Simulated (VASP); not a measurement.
A run of VASP 6.6.1 is set up as follows.

Contents of INCAR:

```
SYSTEM = Si54Ni
PREC = Accurate
ENCUT = 520
EDIFF = 1E-6
ISMEAR = 0
SIGMA = 0.02
LREAL = Auto
LASPH = .TRUE.
NELM = 60
ALGO = Normal
ISIF = 2
LWAVE = .FALSE.
LCHARG = .TRUE.
GGA = PE
LELF = .TRUE.
LVHAR = .TRUE.
NBANDS = 146
LUSENCCL = .FALSE.
```

The input KPOINTS:

```
regular mesh
0
G
  2 2 2
  0 0 0
```

POSCAR

```
Si54Ni
1.0
    8.2051406440      0.0000000000      8.2051406440
    8.2051406440      8.2051406440      0.0000000000
    0.0000000000      8.2051406440      8.2051406440
Si Ni
54 1
Direct
    0.2491039567      0.2490398506      0.2531048632
    0.2507484746      0.5829197460      0.2503665189
    0.2507495714      0.9162511438      0.2503665189
    0.5829819631      0.2506865012      0.2503670673
    0.5834706811      0.5834081593      0.2499996148
    0.5829837303      0.9162526063      0.2503649345
    0.9163134218      0.2506874153      0.2503674939
    0.9163155546      0.5829204163      0.2503654829
    0.9187341603      0.9186706636      0.2442137298
    0.2507264152      0.2506654778      0.5832130987
    0.2502151504      0.5829104835      0.5842491565
    0.2507279996      0.9156833290      0.5832100518
    0.5829730053      0.2501509223      0.5842501315
    0.5829749553      0.5829130429      0.5842497658
    0.5850593802      0.9178049258      0.5796180354
    0.9157467649      0.2506666356      0.5832081627
    0.9178667773      0.5849985038      0.5796184619
    0.9178664117      0.9178031586      0.5796161463
    0.2493148611      0.2492547768      0.9196804573
    0.2493182127      0.5820331676      0.9196763745
    0.2571712773      0.9128641208      0.9173840921
    0.5820945926      0.2492583721      0.9196739370
    0.5836674480      0.5836067543      0.9157307383
    0.5836684839      0.9172811688      0.9157283618
    0.9129232910      0.2571127165      0.9173853718
    0.9173421062      0.5836083996      0.9157271430
    0.9129254848      0.9128636942      0.9173814718
    0.1661396872      0.1660780185      0.1690498140
    0.1661413325      0.4990209404      0.1690458531
    0.1691382952      0.8323140085      0.1665204241
    0.4990852903      0.1660792982      0.1690439031
    0.5006106145      0.5005488240      0.1658726595
    0.5006126255      0.8332546993      0.1658705267
    0.8323764084      0.1690760171      0.1665210335
    0.8333173430      0.5005508349      0.1658695517
    0.8323786631      0.8323152882      0.1665190226
    0.1657636425      0.1657005113      0.5031239779
    0.1676914583      0.5000891731      0.4997073393
    0.1676917020      0.8327976687      0.4997077049
    0.5001498668      0.1676296678      0.4997077049
    0.5000882591      0.5000241529      0.5001515121
    0.5001513902      0.8328004109      0.4997058159
    0.8328606780      0.1676283271      0.4997086799
    0.8328626890      0.5000898434      0.4997065471
    0.8350881231      0.8350268200      0.4951429447
    0.1689712048      0.1689128267      0.8318530780
    0.1671145638      0.4993851633      0.8343969710
    0.1689753485      0.8305453612      0.8318495436
    0.4994448210      0.1670538092      0.8343976413
    0.4994473194      0.4993876007      0.8343974585
    0.5044315119      0.8334506131      0.8289525793
    0.8306073346      0.1689155689      0.8318482639
    0.8335115505      0.5043708182      0.8289527011
    0.8335124036      0.8334513443      0.8289498980
    0.0319246813      0.0318684970     -0.0953840445
```

Potentials or basis: VASP PAW PBE potentials, release 64 (Si, Ni).

Launch:

```sh
$ cat potpaw_PBE.64/Si/POTCAR potpaw_PBE.64/Ni/POTCAR > POTCAR
$ mpirun -np 1 vasp_std > vasp.out
```

Task: What does it give for the largest force?

Result: 0.071 eV/Å.

Task: What does it give for the pressure?

Result: 0.4 GPa.

Task: Estimate the band gap on the k mesh.

Result: 0.33 eV.

Stress tensor (GPa, compression positive):
```
 0.36 -0.07 -0.07
-0.07  0.37  0.07
-0.07  0.07  0.37
```

Spin polarisation is off, so any magnetic state and its effect on volume and gap are missing.

Run time: a run of the PBE single point behind this (55 atoms in its input) needed 7.5 min of wall time on one NVIDIA H100 GPU, with one MPI rank of AMD EPYC 7R13 (Zen 3). The host and GPU were shared, so the time is rough.
